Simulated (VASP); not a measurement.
**SnGe (an interface model): single point with PBEsol**

The system is SnGe (an interface model).

```xyz
18
Lattice="3.2698 -3.2698 0.0000 0.0000 3.2698 -3.2698 17.8761 17.8761 17.8761" Properties=species:S:1:pos:R:3 pbc="T T T"
Ge   17.6440   17.6440   17.6440
Ge    5.1571    5.1571    5.1571
Ge    1.2010    1.2010    1.2010
Ge    6.5880    6.5880    6.5880
Ge    2.6569    2.6569   -0.6129
Ge    8.0356    8.0356    4.7659
Ge    4.0907    4.0907    0.8210
Ge    5.5402    2.2704    2.2704
Ge    6.9748    3.7050    3.7050
Sn   11.2144   11.2144   11.2144
Sn   12.8496   12.8496   12.8496
Sn   14.4861   14.4861   11.2163
Sn    9.5748    9.5748    6.3051
Sn   16.1209   16.1209   12.8511
Sn   11.2131    7.9434    7.9434
Sn   17.7584   14.4886   14.4886
Sn   12.8466    9.5768    9.5768
Sn   19.4006   16.1309   16.1309
```

```
Program             : VASP 6.6.1
Task                : single point
Functional          : PBEsol
Potentials or basis : VASP PAW PBE potentials, release 64 (Ge_d, Sn_d)
Cutoff              : 410 eV
k mesh              : 6 × 6 × 1
Occupations         : fermi-dirac, width 0.05 eV
Spin                : no spin polarisation
```

The pressure is -4.0 GPa. The largest force is 0.024 eV/Å and the band gap on the k mesh is zero (filled and empty bands touch).

Forces on the atoms (eV/Å):
```
Ge   0.007  0.007  0.007
Ge  -0.010 -0.010 -0.010
Ge   0.014  0.014  0.014
Ge   0.003  0.003  0.003
Ge   0.003  0.003  0.003
Ge  -0.009 -0.009 -0.009
Ge   0.004  0.004  0.004
Ge  -0.006 -0.006 -0.006
Ge   0.007  0.007  0.007
Sn   0.011  0.011  0.011
Sn  -0.009 -0.009 -0.009
Sn   0.006  0.006  0.006
Sn  -0.009 -0.009 -0.009
Sn  -0.001 -0.001 -0.001
Sn   0.007  0.007  0.007
Sn  -0.001 -0.001 -0.001
Sn  -0.010 -0.010 -0.010
Sn  -0.008 -0.008 -0.008
```

Stress tensor (GPa, compression positive):
```
-3.97  1.79  1.79
 1.79 -3.97  1.79
 1.79  1.79 -3.97
```

Levels at points of the mesh, in eV from the Fermi level:
```
           k point  band 122  band 123  band 124  band 125  band 126  band 127  band 128  band 129  band 130  band 131
(0.00, 0.00, 0.00)     -0.51     -0.32     -0.12     -0.12     -0.05     -0.05      0.13      0.22      0.23      0.23
(0.50, 0.00, 0.00)     -1.30     -1.17     -0.99     -0.91     -0.75      0.37      0.43      0.58      0.64      0.97
```

It took 34 min on 1 thread of Intel Xeon 8259CL (shared host), peak memory 0.65 GiB.

Caveat: the PAW data sets were made with another functional, which shifts forces and pressure a little; spin-orbit coupling is left out, which moves the levels of the heavy elements.
